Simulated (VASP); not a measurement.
# TaN (Fm-3m) in VASP: a series of runs, part 2 of 2

VASP 6.6.1.

## Step 4: Single point, LDA

This run uses another cell than the first one, of 9.80 Å³/atom.

File INCAR:

```
SYSTEM = TaN
PREC = Accurate
ENCUT = 600
EDIFF = 1E-6
ISMEAR = -1
SIGMA = 0.15
LREAL = .False.
LASPH = .True.
NELM = 120
ALGO = Normal
ISIF = 2
LWAVE = .False.
LCHARG = .False.
NBANDS = 15
GGA_COMPAT = .False.
```

File KPOINTS:

```
regular mesh
0
Gamma
  16 16 16
  0 0 0
```

File POSCAR:

```
TaN
1.0
    0.0000000000      2.1401714749      2.1401714749
    2.1401714749      0.0000000000      2.1401714749
    2.1401714749      2.1401714749      0.0000000000
Ta N
1 1
Direct
    0.5000000000      0.5000000000      0.5000000000
    0.0000000000      0.0000000000      0.0000000000
```

Potentials or basis: VASP PAW LDA potentials, release 64 (Ta_pv, N).

Command:

```bash
> cat potpaw_LDA.64/Ta_pv/POTCAR potpaw_LDA.64/N/POTCAR > POTCAR
> mpirun -np 1 vasp_std > vasp.out
```

OUTCAR:

```text
SYSTEM = TaN
   PREC = Accurate
   ENCUT = 600
   EDIFF = 1E-6
   ISMEAR = -1
   LREAL = .False.
   LASPH = .True.
   NELM = 120
   ISIF = 2

 ion  position               nearest neighbor table
   1  0.500  0.500  0.500-   2 2.14   2 2.14   2 2.14   2 2.14   2 2.14   2 2.14
   2  0.000  0.000  0.000-   1 2.14   1 2.14   1 2.14   1 2.14   1 2.14   1 2.14

  LATTYP: Found a face centered cubic cell.
 ALAT       =     4.2803429498

  Lattice vectors:

 A1 = (   0.0000000000,   2.1401714749,   2.1401714749)
 A2 = (   2.1401714749,   0.0000000000,   2.1401714749)
 A3 = (   2.1401714749,   2.1401714749,   0.0000000000)

Analysis of symmetry for initial positions (statically):
=====================================================================
 Subroutine PRICEL returns:
 Original cell was already a primitive cell.

 Routine SETGRP: Setting up the symmetry group for a
 face centered cubic supercell.

 Subroutine GETGRP returns: Found 48 space group operations
 (whereof 48 operations were pure point group operations)
 out of a pool of 48 trial point group operations.

The static configuration has the point symmetry O_h .

Analysis of symmetry for dynamics (positions and initial velocities):
[... 173 lines left out ...]
      7       6.3587      2.00000
      8       7.9886      2.00000
      9       7.9886      2.00000
     10       7.9886      2.00000
     11      10.3770      0.91690
     12      10.3770      0.91689
     13      12.8316      0.00000
     14      19.8669      0.00000
[... 401 lines left out ...]
      2     -25.0728      2.00000
      3     -25.0447      2.00000
      4      -8.6222      2.00000
      5       5.0736      2.00000
      6       5.3439      2.00000
      7       5.7328      2.00000
      8       8.1806      2.00000
      9       8.4534      1.99999
     10       8.7872      1.99994
     11      10.9068      0.04830
     12      11.8270      0.00011
     13      13.5704      0.00000
     14      20.7166      0.00000
     15      21.9518      0.00000

 [... further k-points ...]

------------------------ aborting loop because EDIFF is reached ----------------------------------------

  FORCE on cell =-STRESS in cart. coord.  units (eV):
  Direction    XX          YY          ZZ          XY          YZ          ZX
  --------------------------------------------------------------------------------------
  -------------------------------------------------------------------------------------
  Total        2.7464818      2.7464818      2.7464818     -0.0000000      0.0000000     -0.0000000
  in kB      224.4458578    224.4458578    224.4458578     -0.0000000      0.0000000     -0.0000000
  external PRESSURE =     224.4458578 kB  Pullay stress =       0.0000000 kB

 VOLUME and BASIS-vectors are now :
 -----------------------------------------------------------------------------
  energy-cutoff  :      600.00
  volume of cell :       19.61
      direct lattice vectors                 reciprocal lattice vectors
     0.000000000  2.140171475  2.140171475    -0.233626140  0.233626140  0.233626140
     2.140171475  0.000000000  2.140171475     0.233626140 -0.233626140  0.233626140
     2.140171475  2.140171475  0.000000000     0.233626140  0.233626140 -0.233626140

 POSITION                                       TOTAL-FORCE (eV/Angst)
 -----------------------------------------------------------------------------------
      2.14017      2.14017      2.14017         0.000000     -0.000000      0.000000
      0.00000      0.00000      0.00000        -0.000000      0.000000     -0.000000
 -----------------------------------------------------------------------------------
    total drift:                                0.000000     -0.000000     -0.000000

  FREE ENERGIE OF THE ION-ELECTRON SYSTEM (eV)
  ---------------------------------------------------
  free  energy   TOTEN  =       -24.1057944384 eV

  energy  without entropy=      -24.0493963378  energy(sigma->0) =      -24.07759539
```

OSZICAR:

```text
N       E                     dE             d eps       ncg     rms          rms(c)
DAV:   1     0.935109321038E+02    0.93511E+02   -0.97000E+03  4350   0.128E+03
DAV:   2    -0.244361690643E+02   -0.11795E+03   -0.11118E+03  5379   0.319E+02
DAV:   3    -0.271440327009E+02   -0.27079E+01   -0.26944E+01  4938   0.437E+01
DAV:   4    -0.271533070302E+02   -0.92743E-02   -0.92706E-02  5534   0.282E+00
DAV:   5    -0.271533604897E+02   -0.53460E-04   -0.53452E-04  4974   0.188E-01    0.283E+01
DAV:   6    -0.242293734948E+02    0.29240E+01   -0.59245E+00  4751   0.268E+01    0.121E+01
DAV:   7    -0.241452701925E+02    0.84103E-01   -0.39668E-01  5043   0.523E+00    0.802E+00
DAV:   8    -0.241099626254E+02    0.35308E-01   -0.11752E-01  4693   0.279E+00    0.145E+00
DAV:   9    -0.241059905232E+02    0.39721E-02   -0.11229E-02  4553   0.854E-01    0.319E-01
DAV:  10    -0.241058342735E+02    0.15625E-03   -0.57718E-04  4994   0.289E-01    0.114E-01
DAV:  11    -0.241057953840E+02    0.38889E-04   -0.84989E-05  4497   0.931E-02    0.209E-02
DAV:  12    -0.241057944384E+02    0.94565E-06   -0.47536E-06  4651   0.196E-02
   1 F= -.24105794E+02 E0= -.24077595E+02  d E =-.563981E-01
```

Run time: 46 s. Hardware: 1 thread of Intel Xeon 8481C, shared host; peak memory 0.17 GiB.

Results:

```yaml
Free_energy: -24.1058 eV
Pressure: 22.4 GPa
Band_gap_on_the_k_mesh: zero (bands 8 and 9 overlap by 4.51 eV)
```

Levels at points of the mesh, in eV from the Fermi level:
| k point | band 6 | band 7 | band 8 | band 9 | band 10 | band 11 |
| --- | --- | --- | --- | --- | --- | --- |
| (0.00, 0.00, 0.00) | -3.99 | -3.99 | -2.36 | -2.36 | -2.36 | 0.03 |
| (0.50, 0.00, 0.00) | -8.17 | -8.17 | 2.15 | 2.15 | 2.27 | 4.24 |
| (0.50, 0.50, 0.00) | -6.05 | -4.74 | -4.74 | 2.34 | 4.02 | 4.02 |

Caveat: the cell stands under pressure; spin-orbit coupling is left out, which moves the levels of the heavy elements.

## Step 5: The runs side by side

| task | cell | gap on the mesh (eV) | pressure (GPa) |
| --- | --- | --- | --- |
| single point | a = 3.022 Å, angles 60.0°, 2 atoms | none | 24.5 |
| relaxation of cell and atoms | relaxed to 11 GPa from a = 3.062 Å, angles 60.0°, 2 atoms | none | 11.0 |
| single point | a = 3.027 Å, angles 60.0°, 2 atoms | none | 22.4 |

Alike in all rows: level LDA; potentials or basis VASP PAW LDA potentials, release 64 (Ta_pv, N); no spin polarisation; k mesh 16 × 16 × 16; cutoff (eV) 600; smearing fermi-dirac 0.15 eV.

Caveats: spin-orbit coupling is left out, which moves the levels of the heavy elements; the cell stands under pressure (at least some runs); the cell is relaxed towards a set pressure, so the run minimises the enthalpy, not the energy (at least some runs); the highest band is partly filled, so the run has too few bands (at least some runs).

Total energies depend on the potentials used, so only differences within one code and one set of settings carry meaning.
